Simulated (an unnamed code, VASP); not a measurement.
Pd4Pt: VASP beside the unnamed code

```xyz
5
Lattice="2.7564 0.0000 0.0000 -1.3782 2.3871 0.0000 0.0000 0.0000 11.9147" Properties=species:S:1:pos:R:3 pbc="T T T"
Pd    0.0000    0.0000    1.2970
Pd    0.0000    0.0000   10.6177
Pd    0.0000    1.5914    8.3002
Pd    1.3782    0.7957    3.6145
Pt    0.0000    0.0000    5.9574
```

Alike in both runs: task relaxation of cell and atoms; functional PBE; k mesh 12 × 12 × 4; occupations gaussian, width 0.1 eV; no spin polarisation.

|  | VASP | unnamed code |
| --- | --- | --- |
| version | VASP 6.6.1 | unnamed code |
| potentials or method | VASP PAW PBE potentials, release 64 (Pd, Pt) | scalar-relativistic, plane waves, PAW |
| plane-wave cutoff (eV) | 600 | 420 |
| valence electrons in the cell | 50 | 90 |

The unnamed code gave:

- gap on the k mesh at the Fermi level, each at its own relaxed structure (eV): none
- relaxed volume (Å³/atom): 15.68
- relaxed length of the cell vector where the two differ most in proportion (Å): 11.916

Problem. What did VASP give for the same quantities?

Solution. gap on the k mesh at the Fermi level, each at its own relaxed structure (eV): none; relaxed volume (Å³/atom): 15.65; relaxed length of the cell vector where the two differ most in proportion (Å): 11.904.

A gap of «none» marks a metal or a gap that the smearing closes. VASP's potentials hold 50 valence electrons a cell and the unnamed code's 90, so a difference there can come from the potentials and not from the codes.

Neither program's run includes spin-orbit coupling. Noted on VASP's run: the highest band is partly filled, so the run has too few bands.

Run times:

- unnamed code: 13 s of wall time on 3 threads of an Intel Xeon Platinum 8488C (Sapphire Rapids), started by `dft run input.yaml --threads 3 --pin off --max-ram 7680MiB --backend cpu --events-out ev --progress --plain --runs-dir out`.

Each run was timed once on a host shared with other jobs, which can slow it. The unnamed code's time covers its whole relaxation, of 4 steps. The unnamed code was a development build.
